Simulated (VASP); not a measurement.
The system is Si.

```
Si
1.0
     6.32607    0.00000    0.00000
    -3.16303    5.47854    0.00000
     0.00000    0.00000    3.92684
Si
9
Direct
  0.76648 0.60847 0.14124
  0.39153 0.15800 0.80790
  0.84200 0.23352 0.47457
  0.60847 0.76648 0.85876
  0.15800 0.39153 0.19210
  0.23352 0.84200 0.52543
  0.52613 0.00000 0.16667
  0.00000 0.52613 0.83333
  0.47387 0.47387 0.50000
```

The cell was generated, and may not be a known phase.

```yaml
Program: VASP 6.6.1
Task: relaxation of cell and atoms
Functional: PBE
Potentials_or_basis: VASP PAW PBE potentials, release 64 (Si)
Cutoff: 500 eV
k_mesh: 3 × 3 × 4
Occupations: gaussian, width 0.1 eV
Spin: no spin polarisation
```

At the start: pressure 39.8 GPa; volume 15.12 Å³/atom.

Q: Where does the relaxation end?

A: Over 21 steps the energy falls by 843.6 meV/atom and the volume is 18.11 Å³/atom (+19.8 %); space group P3_221 (No. 154, to 0.1 Å) before, P6_222 (No. 180, to 0.1 Å).

The path:
| step | energy change (eV) | largest force (eV/Å) | pressure (GPa) | volume (Å³) |
| --- | --- | --- | --- | --- |
| 1 | 0.0000 | 4.3949 | 39.80 | 136.09 |
| 2 | -2.3419 | 0.9373 | -12.07 | 224.25 |
| 3 | -4.9809 | 1.3773 | -2.01 | 176.13 |
| 4 | -4.9881 | 1.3920 | -1.36 | 174.80 |
| 5 | -4.9892 | 1.4029 | -0.90 | 173.88 |
| 6 | -5.5643 | 1.3702 | -2.17 | 173.89 |
| 7 | -6.4957 | 1.8945 | -3.92 | 173.89 |
| 8 | -6.8187 | 1.6748 | -3.46 | 171.55 |
| 9 | -7.2734 | 1.0007 | -0.78 | 164.65 |
| 10 | -7.2756 | 1.0104 | -1.12 | 165.26 |
| 11 | -7.3902 | 0.7889 | -1.07 | 164.79 |
| 12 | -7.5117 | 0.3656 | -0.45 | 163.53 |
| 13 | -7.5129 | 0.2711 | -0.54 | 163.65 |
| 14 | -7.5274 | 0.2645 | -0.13 | 162.99 |
| 15 | -7.5490 | 0.2459 | 1.14 | 161.01 |
| 16 | -7.5618 | 0.2003 | 0.79 | 161.62 |
| 17 | -7.5832 | 0.1308 | -0.24 | 163.43 |
| 18 | -7.5844 | 0.1289 | -0.56 | 164.00 |
| 19 | -7.5896 | 0.0742 | -0.27 | 163.52 |
| 20 | -7.5913 | 0.0542 | 0.00 | 163.05 |
| 21 | -7.5923 | 0.0246 | 0.01 | 163.02 |

Final structure:
```yaml
crystal:
  lattice:
    - [6.75359, 0.00000, 0.00000]
    - [-3.37679, 5.84878, 0.00000]
    - [0.00000, 0.00000, 4.12701]
  atoms:
    - { symbol: Si, position: [0.83340, 0.66707, 0.16681] }
    - { symbol: Si, position: [0.33293, 0.16633, 0.83348] }
    - { symbol: Si, position: [0.83367, 0.16660, 0.50015] }
    - { symbol: Si, position: [0.66707, 0.83340, 0.83319] }
    - { symbol: Si, position: [0.16633, 0.33293, 0.16652] }
    - { symbol: Si, position: [0.16660, 0.83367, 0.49985] }
    - { symbol: Si, position: [0.50023, 0.00000, 0.16667] }
    - { symbol: Si, position: [0.00000, 0.50023, 0.83333] }
    - { symbol: Si, position: [0.49977, 0.49977, 0.50000] }
```

Caveat: the k points lie up to 0.38 Å⁻¹ apart in the final cell; the volume moved by over 15 % at a fixed basis, so the end points are rough.

The PBE cell relaxation behind this (9 atoms in its input) needed 7.8 min of wall time on one MPI rank of Intel Xeon 8481C. Launch command: `mpirun -np 1 vasp_std > vasp.out`. The host was shared with other jobs.
